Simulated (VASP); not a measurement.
# AlN: single point with PBEsol

The system is AlN.

```
Al N
1.0
    -3.11356    0.00000    0.00000
     0.00000    5.39284    0.00000
     1.55678   -2.69642   -4.98335
Al N
4 4
Direct
  0.01055 0.33017 0.99849
  0.51055 0.83017 0.99849
  0.23794 0.91832 0.49849
  0.73794 0.41832 0.49849
  0.79815 0.13639 0.61651
  0.29815 0.63639 0.61651
  0.06835 0.73011 0.11651
  0.56835 0.23011 0.11651
```

This cell differs from its parent crystal: atoms displaced along several vibrational modes.

* Program: VASP 6.6.1
* Task: single point
* Functional: PBEsol
* Potentials or basis: VASP PAW PBE potentials, release 64 (Al, N)
* Cutoff: 520 eV
* k mesh: 8 × 8 × 8
* Occupations: gaussian, width 0.05 eV
* Spin: no spin polarisation
* Dipole correction: no
* Further INCAR settings: ALGO = Normal; EDIFF = 1e-07; NBANDS = 26

The pressure is 0.2 GPa. The largest force is 0.584 eV/Å and the band gap on the k mesh is 4.09 eV.

Forces on the atoms (eV/Å):
```
Al   0.203  0.517  0.033
Al   0.203  0.517  0.033
Al  -0.203 -0.517  0.033
Al  -0.203 -0.517  0.033
N   -0.088  0.577 -0.033
N   -0.088  0.577 -0.033
N    0.088 -0.577 -0.033
N    0.088 -0.577 -0.033
```

Stress tensor (GPa, compression positive):
```
 3.29 -0.06  0.00
-0.06 -2.74  0.00
 0.00  0.00  0.12
```

Levels at points of the mesh, in eV from the valence-band top:
| k point | band 13 | band 14 | band 15 | band 16 | band 17 | band 18 | band 19 | band 20 |
| --- | --- | --- | --- | --- | --- | --- | --- | --- |
| (0.00, 0.00, 0.00) | -0.78 | -0.31 | -0.16 | 0.00 | 4.09 | 5.26 | 5.26 | 6.53 |
| (0.50, 0.00, 0.00) | -2.01 | -2.01 | -0.94 | -0.94 | 6.08 | 6.08 | 7.13 | 7.13 |
| (0.00, 0.50, 0.00) | -0.72 | -0.72 | -0.63 | -0.63 | 5.94 | 5.94 | 7.26 | 7.26 |
| (0.50, 0.50, 0.00) | -1.47 | -1.31 | -1.31 | -0.67 | 5.07 | 5.07 | 5.58 | 5.69 |
| (0.50, 0.50, 0.50) | -1.48 | -1.37 | -1.37 | -0.69 | 5.15 | 5.15 | 5.57 | 5.95 |
| (0.00, 0.00, 0.50) | -0.65 | -0.65 | -0.49 | -0.49 | 5.45 | 5.72 | 6.34 | 6.34 |

It took 110 s on 1 thread of Intel(R) Xeon(R) 6975P-C (Granite Rapids), on a shared host, peak memory 0.36 GiB.

Caveat: the cell differs from its parent crystal (atoms displaced along several vibrational modes); the stress differs along the axes, from -3 to 3 GPa; the PAW data sets were made with another functional, which shifts forces and pressure a little. A k mesh can miss the band edges.
